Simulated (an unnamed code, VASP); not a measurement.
## MgSe: VASP beside the unnamed code

The input INCAR:

```
SYSTEM = MgSe
PREC = Accurate
ENCUT = 520
EDIFF = 1E-6
ISMEAR = 0
SIGMA = 0.02
LREAL = .FALSE.
LASPH = .TRUE.
NELM = 120
ALGO = Normal
ISIF = 2
LWAVE = .FALSE.
LCHARG = .TRUE.
LDIPOL = .TRUE.
IDIPOL = 3
DIPOL = 0.5 0.5 0.500
GGA = PE
IVDW = 12
LELF = .TRUE.
LVHAR = .TRUE.
LVACPOTAV = .TRUE.
NBANDS = 11
GGA_COMPAT = .FALSE.
NELMDL = -8
```

KPOINTS

```
Automatic mesh
0
G
  6 6 1
  0 0 0
```

The input POSCAR:

```
MgSe
1.0
    4.0830000000      0.0000000000      0.0000000000
   -2.0415000000      3.5359817237      0.0000000000
    0.0000000000      0.0000000000     28.0000000000
Mg Se
1 1
Direct
    0.3333333333      0.6666666667      0.5025535714
    0.6666666667      0.3333333333      0.4974464286
```

Input for the unnamed code:

```yaml
crystal:
  lattice:
    - [4.083, 0.0, 0.0]
    - [-2.0415, 3.5359817237, 0.0]
    - [0.0, 0.0, 28.0]
  atoms:
    - { symbol: Mg, position: [0.3333333333, 0.6666666667, 0.5025535714] }
    - { symbol: Se, position: [0.6666666667, 0.3333333333, 0.4974464286] }
  periodic: [true, true, false]
basis:
  ecutwfc: 420
kpoints:
  mp_grid: { grid: [6, 6, 1] }
hamiltonian:
  xc: pbe
  dispersion: d3bj
scf:
  occupations: { method: gaussian, width: 0.02 }
output:
  forces: true
  stress: true
  eigenvalues: true
```

Alike in both runs: task single point; functional PBE; dispersion D3(BJ); k mesh 6 × 6 × 1; occupations gaussian, width 0.02 eV; no spin polarisation.

```csv
,VASP,unnamed code
version,VASP 6.6.1,unnamed code
potentials or method,"VASP PAW PBE potentials, release 64 (Mg, Se)","scalar-relativistic, plane waves, PAW"
plane-wave cutoff (eV),520,420
valence electrons in the cell,8,26
```

|  | VASP | unnamed code | unnamed code less VASP |
| --- | --- | --- | --- |
| gap on the k mesh at the Fermi level (eV) | 3.35 | 3.35 | +0.002 |
| least direct gap on the mesh (eV) | 3.68 | 3.68 | +0.003 |
| rms of the force components (eV/Å) | 0.037 | 0.037 | 0.0000 |

Atom by atom the forces differ by 0.000 eV/Å (rms over components). VASP's potentials hold 8 valence electrons a cell and the unnamed code's 26, so a difference there can come from the potentials and not from the codes.

Cost of the runs:

- unnamed code: 4.7 s of wall time on 1 thread of an Arm Neoverse V1, started by `dft run input.yaml --threads 1 --pin off --max-ram 3072MiB --backend cpu --events-out ev --progress --plain --runs-dir out`.

Each time is that of a single run on a host shared with other jobs, which can slow it. A run may also have computed things that aren't shown. The unnamed code was a development build.
